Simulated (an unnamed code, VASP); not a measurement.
**Sr4NCl8 in VASP and in the unnamed code**

```xyz
13
Lattice="6.9710 0.0000 0.0000 0.0000 6.9710 0.0000 0.0000 0.0000 6.9710" Properties=species:S:1:pos:R:3 pbc="T T T"
Sr    0.0637    0.0047   -0.0039
Sr    3.5528    3.4905   -0.0042
Sr    3.5483    0.0046    3.4816
Sr    0.0637    3.4901    3.4815
Cl    1.8232    1.7643    1.7218
Cl    5.2780    5.2189    5.2383
Cl    5.2777    5.2188    1.7246
Cl    1.8231    1.7642    5.2411
Cl    5.2777    1.7617    5.2385
Cl    1.8231    5.2161    1.7220
Cl    1.8229    5.2164    5.2408
Cl    5.2774    1.7618    1.7244
N     0.0901    0.0072    3.4794
```

Alike in both runs: functional PBE; dispersion D3(BJ); k mesh 2 × 2 × 2; occupations fermi-dirac, width 0.05 eV; collinear spin.

The unnamed code relaxed the structure, and its values are those at the end. VASP's run is a single point on that final structure, the one shown.

|  | VASP | unnamed code |
| --- | --- | --- |
| version | VASP 6.6.1 | unnamed code |
| potentials or method | VASP PAW PBE potentials, release 64 (Sr_sv, Cl, N) | scalar-relativistic, plane waves, PAW |
| plane-wave cutoff (eV) | 520 | 420 |
| valence electrons in the cell | 101 | 101 |

VASP gave:

* rms of the force components (eV/Å): 0.003
* net moment per atom (μB): 0.23
* size of the moment on the site where the two differ most (μB): 1.82

Task: Estimate the unnamed code's values.

Result: rms of the force components (eV/Å): 0.003; net moment per atom (μB): 0.23; size of the moment on the site where the two differ most (μB): 2.56.

Site moments also hang on the region over which each program counts them.

The k mesh is coarse, so the values compare programs but aren't converged.

Time and hardware:

|  | VASP | unnamed code |
| --- | --- | --- |
| wall time | not given | 27 s |
| run on | 4 cores (one MPI rank each) | 2 threads |
| processor | Intel Xeon 6975P-C (Granite Rapids) | Intel Xeon Platinum 8488C (Sapphire Rapids) |
| launch command | `mpirun -np 4 vasp_std > vasp.out` | `dft run input.yaml --threads 2 --pin off --max-ram 5120MiB --backend cpu --events-out ev --progress --plain --runs-dir out` |

Each run was timed once on a shared host, so it is rough. The unnamed code's time covers its whole relaxation, of 6 steps. The unnamed code was a development build. These times show the scale of the cost.
